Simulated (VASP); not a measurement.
Here is a VASP 6.6.1 calculation.

Contents of POSCAR:

```
CdF2
1.0
    0.0000000000      2.6241007332      2.6825809990
    2.6825809990      0.0000000000      2.6825809990
    2.6825809990      2.6241007332      0.0000000000
Cd F
1 2
Direct
    0.0000000000      0.0000000000      0.0000000000
    0.2500000000      0.2500000000      0.2500000000
    0.7500000000      0.7500000000      0.7500000000
```

Contents of INCAR.step1:

```
PREC = Accurate
ENCUT = 770
ISMEAR = 0
SIGMA = 0.01
LREAL = F
LASPH = T
NELM = 120
NBANDS = 24
GGA = PE
ALGO = Normal
EDIFF = 1E-5
LWAVE = T
LCHARG = F
GGA_COMPAT = F
```

Contents of INCAR.step2:

```
PREC = Accurate
ENCUT = 770
EDIFF = 1E-6
ISMEAR = 0
SIGMA = 0.01
LREAL = F
LASPH = T
NELM = 120
ALGO = Normal
ISIF = 2
LWAVE = F
LCHARG = F
METAGGA = R2SCAN
LMIXTAU = T
NBANDS = 24
ISTART = 1
GGA_COMPAT = F
```

File KPOINTS:

```
regular mesh
0
Gamma
  8 8 8
```

Potentials or basis: VASP PAW PBE potentials, release 64 (Cd_sv_GW, F).

Run with:

```bash
$ cat potpaw_PBE.64/Cd_sv_GW/POTCAR potpaw_PBE.64/F/POTCAR > POTCAR
$ cp INCAR.step1 INCAR
$ mpirun -np 1 vasp_std > vasp.out
$ cp INCAR.step2 INCAR
$ mpirun -np 1 vasp_std > vasp.out
```

Question: What does it give for the band gap on the k mesh?

Answer: 3.90 eV (least direct gap 4.36 eV).

Question: Predict the pressure.

Answer: 3.9 GPa.

Stress tensor (GPa, compression positive):
```
2.97 0.00 0.00
0.00 5.64 0.00
0.00 0.00 2.97
```

Caveat: the cell differs from its parent crystal (uniaxial y strain -2.2%); the cell stands under pressure; the PAW data sets were made with another functional, which shifts forces and pressure a little. A k mesh can miss the band edges.

Cost: the r2SCAN single point behind this (3 atoms in its input) took 4.8 min of wall time on one MPI rank of AMD EPYC 9R45 (Zen 5). The host was shared with other jobs.
